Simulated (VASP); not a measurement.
# MgSe (F-43m) in VASP: further runs, part 3 of 3

VASP 6.6.1. Earlier steps stand in the parts before.

### 5 Single point, r2SCAN (volume changed by -6%)

POSCAR

```
MgSe
1.0
    0.0000000000      2.9128391156      2.9128391156
    2.9128391156      0.0000000000      2.9128391156
    2.9128391156      2.9128391156      0.0000000000
Mg Se
1 1
Direct
    0.0000000000      0.0000000000      0.0000000000
    0.2500000000      0.2500000000      0.2500000000
```

INCAR.step1

```
ALGO = Normal
EDIFF = 1E-5
ENCUT = 660
GGA = PE
GGA_COMPAT = F
ISMEAR = 0
LASPH = T
LCHARG = F
LREAL = F
LWAVE = T
NBANDS = 11
NELM = 120
PREC = Accurate
SIGMA = 0.01
```

INCAR.step2

```
ALGO = Normal
EDIFF = 1E-6
ENCUT = 660
GGA_COMPAT = F
ISIF = 2
ISMEAR = 0
ISTART = 1
LASPH = T
LCHARG = F
LMIXTAU = T
LREAL = F
LWAVE = F
METAGGA = R2SCAN
NBANDS = 11
NELM = 120
PREC = Accurate
SIGMA = 0.01
```

KPOINTS

```
k-points
0
Gamma
  6 6 6
```

Potentials or basis: VASP PAW PBE potentials, release 64 (Mg, Se).

Run with:

```console
cat potpaw_PBE.64/Mg/POTCAR potpaw_PBE.64/Se/POTCAR > POTCAR
cp INCAR.step1 INCAR
mpirun -np 1 vasp_std > vasp.out
cp INCAR.step2 INCAR
mpirun -np 1 vasp_std > vasp.out
```

OUTCAR:

```text
EDIFF = 1E-6
   ENCUT = 660
   ISIF = 2
   ISMEAR = 0
   ISTART = 1
   LASPH = T
   LREAL = F
   METAGGA = R2SCAN
   NELM = 120
   PREC = Accurate

 ion  position               nearest neighbor table
   1  0.000  0.000  0.000-   2 2.52   2 2.52   2 2.52   2 2.52
   2  0.250  0.250  0.250-   1 2.52   1 2.52   1 2.52   1 2.52

  LATTYP: Found a face centered cubic cell.
 ALAT       =     5.8256782312

  Lattice vectors:

 A1 = (   0.0000000000,   2.9128391156,   2.9128391156)
 A2 = (   2.9128391156,   0.0000000000,   2.9128391156)
 A3 = (   2.9128391156,   2.9128391156,   0.0000000000)

Analysis of symmetry for initial positions (statically):
=====================================================================
 Subroutine PRICEL returns:
 Original cell was already a primitive cell.

 Routine SETGRP: Setting up the symmetry group for a
 face centered cubic supercell.

 Subroutine GETGRP returns: Found 24 space group operations
 (whereof 24 operations were pure point group operations)
 out of a pool of 48 trial point group operations.

The static configuration has the point symmetry T_d .

[... 160 lines left out ...]
  band No.  band energies     occupation
      1     -11.4836      2.00000
      2       0.7302      2.00000
      3       0.7302      2.00000
      4       0.7302      2.00000
      5       4.3468      0.00000
      6       8.6590      0.00000
      7       8.6590      0.00000
      8       8.6590      0.00000
      9      11.8204      0.00000
     10      11.8204      0.00000
     11      13.8055      0.00000
[... 197 lines left out ...]
 k-point    16 :      -0.3333    0.5000    0.1667
  band No.  band energies     occupation
      1     -10.5922      2.00000
      2      -2.0637      2.00000
      3      -1.0437      2.00000
      4      -0.7149      2.00000
      5       5.7749      0.00000
      6       7.6795      0.00000
      7      10.1968      0.00000
      8      10.6823      0.00000
      9      13.6371      0.00000
     10      15.0626      0.00000
     11      15.4225      0.00000

------------------------ aborting loop because EDIFF is reached ----------------------------------------

  FORCE on cell =-STRESS in cart. coord.  units (eV):
  Direction    XX          YY          ZZ          XY          YZ          ZX
  --------------------------------------------------------------------------------------
  -------------------------------------------------------------------------------------
  Total        1.0097924      1.0097924      1.0097924      0.0000000     -0.0000000      0.0000000
  in kB       32.7312942     32.7312942     32.7312942      0.0000000     -0.0000000      0.0000000
  external PRESSURE =      32.7312942 kB  Pullay stress =       0.0000000 kB

 VOLUME and BASIS-vectors are now :
 -----------------------------------------------------------------------------
  energy-cutoff  :      660.00
  volume of cell :       49.43
      direct lattice vectors                 reciprocal lattice vectors
     0.000000000  2.912839116  2.912839116    -0.171653833  0.171653833  0.171653833
     2.912839116  0.000000000  2.912839116     0.171653833 -0.171653833  0.171653833
     2.912839116  2.912839116  0.000000000     0.171653833  0.171653833 -0.171653833

 POSITION                                       TOTAL-FORCE (eV/Angst)
 -----------------------------------------------------------------------------------
      0.00000      0.00000      0.00000         0.000000      0.000000      0.000000
      1.45642      1.45642      1.45642        -0.000000     -0.000000     -0.000000
 -----------------------------------------------------------------------------------
    total drift:                                0.000000      0.000000      0.000000

  FREE ENERGIE OF THE ION-ELECTRON SYSTEM (eV)
  ---------------------------------------------------
  free  energy   TOTEN  =       -21.3704180078 eV

  energy  without entropy=      -21.3704180078  energy(sigma->0) =      -21.37041801
```

OSZICAR.step1:

```text
N       E                     dE             d eps       ncg     rms          rms(c)
DAV:   1     0.292164622824E+02    0.29216E+02   -0.37475E+03   352   0.687E+02
DAV:   2    -0.548197854532E+01   -0.34698E+02   -0.32670E+02   418   0.103E+02
DAV:   3    -0.778654619592E+01   -0.23046E+01   -0.23007E+01   435   0.282E+01
DAV:   4    -0.780296670033E+01   -0.16421E-01   -0.16420E-01   403   0.283E+00
DAV:   5    -0.780309508111E+01   -0.12838E-03   -0.12838E-03   426   0.255E-01    0.307E+00
DAV:   6    -0.749179544250E+01    0.31130E+00   -0.62336E-01   367   0.286E+00    0.190E+00
DAV:   7    -0.745575284380E+01    0.36043E-01   -0.25696E-01   412   0.198E+00    0.105E+00
DAV:   8    -0.746086032313E+01   -0.51075E-02   -0.13121E-02   394   0.610E-01    0.368E-01
DAV:   9    -0.746064826665E+01    0.21206E-03   -0.45643E-04   418   0.106E-01    0.186E-01
DAV:  10    -0.746074982831E+01   -0.10156E-03   -0.42119E-04   376   0.891E-02    0.254E-02
DAV:  11    -0.746075713161E+01   -0.73033E-05   -0.55818E-05   424   0.297E-02
   1 F= -.74607571E+01 E0= -.74607571E+01  d E =-.163669E-48
```

Run time: 49 s. Hardware: 1 thread of AMD EPYC 9R45 (Zen 5), shared host; peak memory 0.19 GiB.

Results:

| Item | Value |
| --- | --- |
| Free energy | -21.3704 eV |
| Pressure | 3.3 GPa |
| Band gap on the k mesh | 3.62 eV, direct |

Caveat: the PAW data sets were made with another functional, which shifts forces and pressure a little. A k mesh can miss the band edges.

### 6 Single point, r2SCAN (volume changed by -3%)

POSCAR

```
MgSe
1.0
    0.0000000000      2.9435028333      2.9435028333
    2.9435028333      0.0000000000      2.9435028333
    2.9435028333      2.9435028333      0.0000000000
Mg Se
1 1
Direct
    0.0000000000      0.0000000000      0.0000000000
    0.2500000000      0.2500000000      0.2500000000
```

INCAR.step1

```
SYSTEM = MgSe
  ALGO = Normal
  EDIFF = 1E-5
  ENCUT = 660
  GGA = PE
  GGA_COMPAT = .False.
  ISMEAR = 0
  LASPH = .True.
  LCHARG = .False.
  LREAL = .False.
  LWAVE = .True.
  NBANDS = 11
  NELM = 120
  PREC = Accurate
  SIGMA = 0.01
```

INCAR.step2

```
SYSTEM = MgSe
  ALGO = Normal
  EDIFF = 1E-6
  ENCUT = 660
  GGA_COMPAT = .False.
  ISIF = 2
  ISMEAR = 0
  ISTART = 1
  LASPH = .True.
  LCHARG = .False.
  LMIXTAU = .True.
  LREAL = .False.
  LWAVE = .False.
  METAGGA = R2SCAN
  NBANDS = 11
  NELM = 120
  PREC = Accurate
  SIGMA = 0.01
```

KPOINTS

```
k-points
0
Gamma
  6 6 6
  0 0 0
```

Potentials or basis: VASP PAW PBE potentials, release 64 (Mg, Se).

Run with:

```console
cat potpaw_PBE.64/Mg/POTCAR potpaw_PBE.64/Se/POTCAR > POTCAR
cp INCAR.step1 INCAR
mpirun -np 1 vasp_std > vasp.out
cp INCAR.step2 INCAR
mpirun -np 1 vasp_std > vasp.out
```

OUTCAR:

```text
SYSTEM = MgSe
   EDIFF = 1E-6
   ENCUT = 660
   ISIF = 2
   ISMEAR = 0
   ISTART = 1
   LASPH = .True.
   LREAL = .False.
   METAGGA = R2SCAN
   NELM = 120
   PREC = Accurate

 ion  position               nearest neighbor table
   1  0.000  0.000  0.000-   2 2.55   2 2.55   2 2.55   2 2.55
   2  0.250  0.250  0.250-   1 2.55   1 2.55   1 2.55   1 2.55

  LATTYP: Found a face centered cubic cell.
 ALAT       =     5.8870056666

  Lattice vectors:

[... 399 lines left out ...]

------------------------ aborting loop because EDIFF is reached ----------------------------------------

  FORCE on cell =-STRESS in cart. coord.  units (eV):
  Direction    XX          YY          ZZ          XY          YZ          ZX
  --------------------------------------------------------------------------------------
  -------------------------------------------------------------------------------------
  Total        0.4450995      0.4450995      0.4450995      0.0000000      0.0000000     -0.0000000
  in kB       13.9811964     13.9811964     13.9811964      0.0000000      0.0000000     -0.0000000
  external PRESSURE =      13.9811964 kB  Pullay stress =       0.0000000 kB

 VOLUME and BASIS-vectors are now :
 -----------------------------------------------------------------------------
  energy-cutoff  :      660.00
  volume of cell :       51.01
      direct lattice vectors                 reciprocal lattice vectors
     0.000000000  2.943502833  2.943502833    -0.169865643  0.169865643  0.169865643
     2.943502833  0.000000000  2.943502833     0.169865643 -0.169865643  0.169865643
     2.943502833  2.943502833  0.000000000     0.169865643  0.169865643 -0.169865643

 POSITION                                       TOTAL-FORCE (eV/Angst)
 -----------------------------------------------------------------------------------
      0.00000      0.00000      0.00000         0.000000     -0.000000      0.000000
      1.47175      1.47175      1.47175        -0.000000      0.000000     -0.000000
 -----------------------------------------------------------------------------------
    total drift:                                0.000000      0.000000      0.000000

  FREE ENERGIE OF THE ION-ELECTRON SYSTEM (eV)
  ---------------------------------------------------
  free  energy   TOTEN  =       -21.3932997155 eV

  energy  without entropy=      -21.3932997155  energy(sigma->0) =      -21.39329972
```

OUTCAR.step1:

```text
SYSTEM = MgSe
   EDIFF = 1E-5
   ENCUT = 660
   GGA = PE
   ISMEAR = 0
   LASPH = .True.
   LREAL = .False.
[... 433 lines left out ...]
      0.00000      0.00000      0.00000         0.000000      0.000000      0.000000
      1.47175      1.47175      1.47175        -0.000000     -0.000000     -0.000000
 -----------------------------------------------------------------------------------
    total drift:                                0.000000      0.000000      0.000000

  FREE ENERGIE OF THE ION-ELECTRON SYSTEM (eV)
  ---------------------------------------------------
  free  energy   TOTEN  =        -7.4964584711 eV

  energy  without entropy=       -7.4964584711  energy(sigma->0) =       -7.49645847
```

It took 54 s on 1 thread of AMD EPYC 9R45 (Zen 5), shared host; peak memory 0.19 GiB.

Results:

| Item | Value |
| --- | --- |
| Free energy | -21.3933 eV |
| Pressure | 1.4 GPa |
| Band gap on the k mesh | 3.46 eV, direct |

Caveat: the PAW data sets were made with another functional, which shifts forces and pressure a little. A k mesh can miss the band edges.

### 7 The runs side by side

```csv
level,cell,cutoff (eV),gap on the mesh (eV),pressure (GPa)
PBE,"a = 4.196 Å, angles 60.0°, 2 atoms",600,2.67,1.4
PBE,"a = 4.281 Å, angles 60.0°, 2 atoms",600,2.41,-1.3
PBE,"a = 4.322 Å, angles 60.0°, 2 atoms",600,2.29,-2.4
r2SCAN,"a = 4.119 Å, angles 60.0°, 2 atoms",660,3.62,3.3
r2SCAN,"a = 4.163 Å, angles 60.0°, 2 atoms",660,3.46,1.4
```

Alike in all rows: task single point; potentials or basis VASP PAW PBE potentials, release 64 (Mg, Se); no spin polarisation; k mesh 6 × 6 × 6; smearing gaussian 0.01 eV.

Caveats: the PAW data sets were made with another functional, which shifts forces and pressure a little (some runs).

Total energies depend on the potentials used, so only differences within one code and one set of settings carry meaning.
